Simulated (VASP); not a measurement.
# TiSi (P1) in VASP: single point with LDA

Aim: the single point of TiSi with LDA.

All numbers are computed with VASP 6.6.1; they aren't measurements. Logs are shortened: lines on timing, memory, paths and dates and some standing lists are left out, and cuts for length are marked.

## Step 1: The cell of the first run

The typed cell holds 2 atoms: a = 3.799 Å, b = 2.800 Å, c = 2.800 Å, α = 80.36°, β = 90.00°, γ = 90.00°.

## Step 2: Single point, LDA

The input, INCAR:

```
SYSTEM = TiSi
ALGO     = Normal         ! electronic algorithm
EDIFF    = 1E-6           ! SCF threshold, eV
ENCUT    = 500            ! plane-wave cutoff, eV
GGA      = CA             ! functional
GGA_COMPAT= .False.      
ISIF     = 2              ! what is computed and relaxed
ISMEAR   = -1             ! smearing method
LASPH    = .True.         ! aspherical terms in the spheres
LCHARG   = .False.        ! write CHGCAR
LREAL    = .False.        ! projectors in reciprocal space
LWAVE    = .False.        ! write WAVECAR
NBANDS   = 15             ! bands
NELM     = 120            ! most SCF steps
PREC     = Accurate       ! precision mode
SIGMA    = 0.1            ! smearing width, eV
```

The input, KPOINTS:

```
k-points
0
Gamma
  4 5 5
  0 0 0
```

The input, POSCAR:

```
TiSi
1.0
    3.7989490000      0.0000000000      0.0000000000
    0.0000000000      1.8066970000      2.1394810000
    0.0000000000     -1.8066970000      2.1394810000
Ti Si
1 1
Direct
    0.0093307956      0.0124595871      0.0310758332
    0.5003740518      0.5477643456      0.5540293889
```

Potentials or basis: VASP PAW LDA potentials, release 64 (Ti_sv, Si).

On the command line:

```
$ cat potpaw_LDA.64/Ti_sv/POTCAR potpaw_LDA.64/Si/POTCAR > POTCAR
$ mpirun -np 1 vasp_std > vasp.out
```

OUTCAR:

```text
SYSTEM = TiSi
   EDIFF = 1E-6
   ENCUT = 500
   GGA = CA
   ISIF = 2
   ISMEAR = -1
   LASPH = .True.
   LREAL = .False.
   NELM = 120
   PREC = Accurate

 ion  position               nearest neighbor table
   1  0.009  0.012  0.031-   2 2.58   2 2.62   2 2.63   2 2.66   2 2.75   2 2.79   2 2.93   2 2.98

   2  0.500  0.548  0.554-   1 2.58   1 2.62   1 2.63   1 2.66   1 2.75   1 2.79   1 2.93   1 2.98

  LATTYP: Found a base centered orthorhombic cell.
 ALAT       =     3.6133940000
 B/A-ratio  =     1.1841946934
 C/A-ratio  =     1.0513519976

  Lattice vectors:

 A1 = (   0.0000000000,   1.8066970000,  -2.1394810000)
 A2 = (   0.0000000000,   1.8066970000,   2.1394810000)
 A3 = (   3.7989490000,   0.0000000000,   0.0000000000)

Analysis of symmetry for initial positions (statically):
=====================================================================
 Subroutine PRICEL returns:
 Original cell was already a primitive cell.

 Routine SETGRP: Setting up the symmetry group for a
 base centered orthorhombic supercell.

 Subroutine GETGRP returns: Found  1 space group operations
 (whereof  1 operations were pure point group operations)
 out of a pool of  8 trial point group operations.

The static configuration has the point symmetry C_1 .

Analysis of symmetry for dynamics (positions and initial velocities):
=====================================================================
 Subroutine PRICEL returns:
 Original cell was already a primitive cell.

 Routine SETGRP: Setting up the symmetry group for a
 base centered orthorhombic supercell.

 Subroutine GETGRP returns: Found  1 space group operations
 (whereof  1 operations were pure point group operations)
 out of a pool of  8 trial point group operations.

The dynamic configuration has the point symmetry C_1 .

 Subroutine INISYM returns: Found  1 space group operations
 (whereof  1 operations are pure point group operations),
 and found     1 'primitive' translations

----------------------------------------------------------------------------------------

                                     Primitive cell

  volume of cell :      29.3689

  direct lattice vectors                    reciprocal lattice vectors
     3.798949000  0.000000000  0.000000000     0.263230699  0.000000000  0.000000000
     0.000000000  1.806697000  2.139481000     0.000000000  0.276748121  0.233701538
     0.000000000 -1.806697000  2.139481000     0.000000000 -0.276748121  0.233701538

  length of vectors
     3.798949000  2.800273736  2.800273736     0.263230699  0.362223593  0.362223593

  position of ions in fractional coordinates (direct lattice)
     0.009330796  0.012459587  0.031075833
     0.500374052  0.547764346  0.554029389

  ion indices of the primitive-cell ions
   primitive index   ion index
                 1           1
                 2           2

----------------------------------------------------------------------------------------

 KPOINTS: k-points

Automatic generation of k-mesh.
 Grid dimensions read from file:
 generate k-points for:    4    5    5

 Generating k-lattice:

  Cartesian coordinates                     Fractional coordinates (reciprocal lattice)
     0.065807675  0.000000000  0.000000000     0.250000000  0.000000000  0.000000000
     0.000000000  0.055349624  0.046740308     0.000000000  0.200000000  0.000000000
     0.000000000 -0.055349624  0.046740308     0.000000000  0.000000000  0.200000000

  Length of vectors
     0.065807675  0.072444719  0.072444719

  Shift w.r.t. Gamma in fractional coordinates (k-lattice)
     0.000000000  0.000000000  0.000000000

 Subroutine IBZKPT returns following result:
 ===========================================

 Found     51 irreducible k-points:

 Following reciprocal coordinates:
            Coordinates               Weight
  0.000000  0.000000  0.000000      1.000000
  0.250000  0.000000  0.000000      2.000000
  0.500000  0.000000  0.000000      1.000000
  0.000000  0.200000  0.000000      2.000000
  0.000000 -0.000000 -0.200000      2.000000
  0.250000  0.200000  0.000000      2.000000
[... 16 lines left out ...]
  0.500000  0.200000  0.200000      2.000000
  0.000000  0.400000  0.200000      2.000000
 [... further k-points ...]
   k-points           NKPTS =     51   k-points in BZ     NKDIM =     51   number of bands    NBANDS=     15
   number of dos      NEDOS =    301   number of ions     NIONS =      2
   total plane-waves  NPLWV =  11200
   dimension x,y,z NGX =    28 NGY =   20 NGZ =   20
   dimension x,y,z NGXF=    56 NGYF=   40 NGZF=   40
   ions per type =               1   1
   NGX,Y,Z   is equivalent  to a cutoff of  12.25, 11.87, 11.87 a.u.
   NGXF,Y,Z  is equivalent  to a cutoff of  24.51, 23.75, 23.75 a.u.
 SYSTEM =  TiSi
   PREC   = accura    normal or accurate (medium, high low for compatibility)
   ISTART =      0    job   : 0-new  1-cont  2-samecut
   ICHARG =      2    charge: 1-file 2-atom 10-const
   ISPIN  =      1    spin polarized calculation?
   LNONCOLLINEAR =      F non collinear calculations
   LSORBIT =      F    spin-orbit coupling
   LASPH  =      T    aspherical Exc in radial PAW
   ENCUT  =  500.0 eV  36.75 Ry    6.06 a.u.   6.93  5.11  5.11*2*pi/ulx,y,z
   NELM   =    120;   NELMIN=  2; NELMDL= -5     # of ELM steps
   EDIFF  = 0.1E-05   stopping-criterion for ELM
   LREAL  =      F    real-space projection
   EDIFFG = 0.1E-04   stopping-criterion for IOM
   NSW    =      0    number of steps for IOM
   IBRION =     -1    ionic relax: 0-MD 1-quasi-New 2-CG
   NFREE  =      0    steps in history (QN), initial steepest desc. (CG)
   ISIF   =      2    stress and relaxation
   ISYM   =      2    0-nonsym 1-usesym 2-fastsym
   POTIM  = 0.5000    time-step for ionic-motion
   TEBEG  =    0.0;   TEEND  =   0.0 temperature during run
   PSTRESS=    0.0 pullay stress
   NELECT =      16.0000    total number of electrons
   NUPDOWN=      -1.0000    fix difference up-down
   EMIN   =  10.00;   EMAX   =-10.00  energy-range for DOS
   EFERMI =   0.00;   METHOD = LEGACY
   ISMEAR =    -1;   SIGMA  =   0.10  broadening in eV -4-tet -1-fermi 0-gaus
   EFERMI_NEDOS =   21; number of points for ismear=-14 and -15
   IALGO  =     38    algorithm
   IMIX   =      4    mixing-type and parameters
     AMIX     =   0.40;   BMIX     =  1.00
     AMIX_MAG =   1.60;   BMIX_MAG =  1.00
  volume/ion in A,a.u.               =      14.68        99.10
  Fermi-wavevector in a.u.,A,eV,Ry     =   1.337065  2.526686 24.323706  1.787742
  Thomas-Fermi vector in A             =   2.465642
   LORBIT       =      0    0 simple, 1 ext, 2 COOP (PROOUT), +10 PAW based schemes
   GGA     = CA    functional components
   LHFCALC =     F    Hartree Fock is set to
   AEXX    =    0.0000 exact exchange contribution
   IVDW    =     0    specifies the selected vdW correction
   LEPSILON=     F    determine dielectric tensor
   LRPA    =     F    only Hartree local field effects (RPA)
 non-spin polarized calculation
  energy-cutoff  :      500.00
  volume of cell :       29.37
 maximum number of plane-waves:       760
   NGX = 13   NGY = 11   NGZ = 11

 number of electron      15.9999995 magnetization

 Free energy of the ion-electron system (eV)
  ---------------------------------------------------
  ext. energy  EPLUGINS =         0.00000000
  ---------------------------------------------------
  free energy    TOTEN  =       -15.67711737 eV

  energy without entropy =      -15.62062375  energy(sigma->0) =      -15.64887056

 E-fermi :   9.7799     XC(G=0): -11.9076

 val. band max:        9.7493887609   @ k =  -0.2500  -0.2000  -0.4000
 cond. band min:       9.7946561001   @ k =   0.2500   0.4000   0.4000
 fundamental gap:      0.0452673393
 Fermi energy:         9.7799216817

 k-point     1 :       0.0000    0.0000    0.0000
  band No.  band energies     occupation
      1     -46.1333      2.00000
      2     -22.9120      2.00000
      3     -22.5164      2.00000
      4     -22.4185      2.00000
      5      -1.6755      2.00000
      6       7.5182      2.00000
      7       8.3831      2.00000
      8       8.7943      1.99990
      9      11.4990      0.00000
     10      12.1668      0.00000
     11      12.6170      0.00000
     12      15.0471      0.00000
     13      15.8352      0.00000
     14      16.3374      0.00000
     15      18.4682      0.00000

 k-point     2 :       0.2500    0.0000    0.0000
  band No.  band energies     occupation
      1     -46.1323      2.00000
      2     -22.9343      2.00000
      3     -22.5154      2.00000
      4     -22.4177      2.00000
      5      -1.1185      2.00000
      6       5.1883      2.00000
      7       8.9352      1.99957
      8       9.8049      0.87561
      9      10.8794      0.00003
     10      11.8215      0.00000
     11      12.6607      0.00000
     12      16.4555      0.00000
     13      16.7553      0.00000
     14      17.6996      0.00000
     15      17.9567      0.00000

 k-point     3 :       0.5000    0.0000    0.0000
  band No.  band energies     occupation
      1     -46.1314      2.00000
      2     -22.9566      2.00000
      3     -22.5145      2.00000
      4     -22.4169      2.00000
      5      -0.3108      2.00000
      6       3.5283      2.00000
      7       9.0884      1.99802
      8      10.4462      0.00255
      9      10.4602      0.00222
     10      11.5478      0.00000
     11      12.7067      0.00000
     12      16.9059      0.00000
     13      17.7558      0.00000
     14      18.3481      0.00000
     15      19.0805      0.00000

 k-point     4 :       0.0000    0.2000    0.0000
  band No.  band energies     occupation
      1     -46.1090      2.00000
      2     -22.8874      2.00000
      3     -22.6697      2.00000
      4     -22.4480      2.00000
      5      -0.8883      2.00000
      6       7.8126      2.00000
      7       7.9907      2.00000
      8       8.4981      1.99999
      9      11.9539      0.00000
     10      12.0336      0.00000
     11      12.4423      0.00000
     12      12.6416      0.00000
     13      16.0506      0.00000
     14      16.4294      0.00000
     15      20.2436      0.00000
[... 307 lines left out ...]
 k-point    22 :       0.2500   -0.2000   -0.2000
  band No.  band energies     occupation
      1     -46.0859      2.00000
      2     -22.8855      2.00000
      3     -22.6434      2.00000
      4     -22.6208      2.00000
      5       0.0608      2.00000
      6       6.1490      2.00000
      7       9.0000      1.99918
      8       9.6053      1.70284
      9      10.2965      0.01135
     10      10.7851      0.00009
     11      12.6701      0.00000
     12      14.2489      0.00000
     13      14.7240      0.00000
     14      18.0933      0.00000
     15      20.6860      0.00000

 k-point    23 :       0.5000    0.2000    0.2000
  band No.  band energies     occupation
      1     -46.0849      2.00000
      2     -22.9046      2.00000
      3     -22.6421      2.00000
      4     -22.6190      2.00000
      5       0.6667      2.00000
      6       4.8430      2.00000
      7       8.7166      1.99995
      8      10.1609      0.04334
      9      10.9627      0.00001
     10      11.0724      0.00000
     11      11.3687      0.00000
     12      14.0055      0.00000
     13      15.6884      0.00000
     14      20.0116      0.00000
     15      20.3190      0.00000

 k-point    24 :       0.0000    0.4000    0.2000
  band No.  band energies     occupation
      1     -46.0477      2.00000
      2     -22.9333      2.00000
      3     -22.8276      2.00000
      4     -22.6070      2.00000
      5       1.5075      2.00000
      6       6.0819      2.00000
      7       7.8092      2.00000
      8       9.6817      1.45508
      9       9.8758      0.55413
     10      10.7642      0.00011
     11      13.2110      0.00000
     12      14.6791      0.00000
     13      15.4725      0.00000
     14      16.2649      0.00000
     15      18.5950      0.00000

 [... further k-points ...]

------------------------ aborting loop because EDIFF is reached ----------------------------------------

  FORCE on cell =-STRESS in cart. coord.  units (eV):
  Direction    XX          YY          ZZ          XY          YZ          ZX
  --------------------------------------------------------------------------------------
  -------------------------------------------------------------------------------------
  Total       -1.7428294     -1.0507624     -1.1731430     -0.0214931     -0.0017698     -0.0657954
  in kB      -95.0776078    -57.3228678    -63.9991646     -1.1725256     -0.0965499     -3.5893762
  external PRESSURE =     -72.1332134 kB  Pullay stress =       0.0000000 kB

 VOLUME and BASIS-vectors are now :
 -----------------------------------------------------------------------------
  energy-cutoff  :      500.00
  volume of cell :       29.37
      direct lattice vectors                 reciprocal lattice vectors
     3.798949000  0.000000000  0.000000000     0.263230699  0.000000000  0.000000000
     0.000000000  1.806697000  2.139481000     0.000000000  0.276748121  0.233701538
     0.000000000 -1.806697000  2.139481000     0.000000000 -0.276748121  0.233701538

 POSITION                                       TOTAL-FORCE (eV/Angst)
 -----------------------------------------------------------------------------------
      0.03545     -0.03363      0.09314        -0.246455      0.131442      0.079374
      1.90090     -0.01132      2.35727         0.246455     -0.131442     -0.079374
 -----------------------------------------------------------------------------------
    total drift:                                0.000013     -0.000069      0.000040

  FREE ENERGIE OF THE ION-ELECTRON SYSTEM (eV)
  ---------------------------------------------------
  free  energy   TOTEN  =       -15.6771173740 eV

  energy  without entropy=      -15.6206237521  energy(sigma->0) =      -15.64887056
```

Wall time 13 s (1 thread of Intel Xeon 8481C, shared host); peak memory 0.14 GiB.

Results:

* Free energy: -15.6771 eV
* Pressure: -7.2 GPa
* Largest force: 0.290 eV/Å
* Band gap on the k mesh: zero (bands 8 and 9 overlap by 1.14 eV)

Forces in eV/Å, atoms in the order of the input:
```
Ti  -0.246  0.131  0.079
Si   0.246 -0.131 -0.079
```

Stress tensor (GPa, compression positive):
```
-9.51 -0.12 -0.36
-0.12 -5.73 -0.01
-0.36 -0.01 -6.40
```

Caveat: the k points lie up to 0.46 Å⁻¹ apart, too coarse for converged energies and pressures of a metal.

The gap in the log of VASP goes by the Fermi energy; the results here count the filled bands.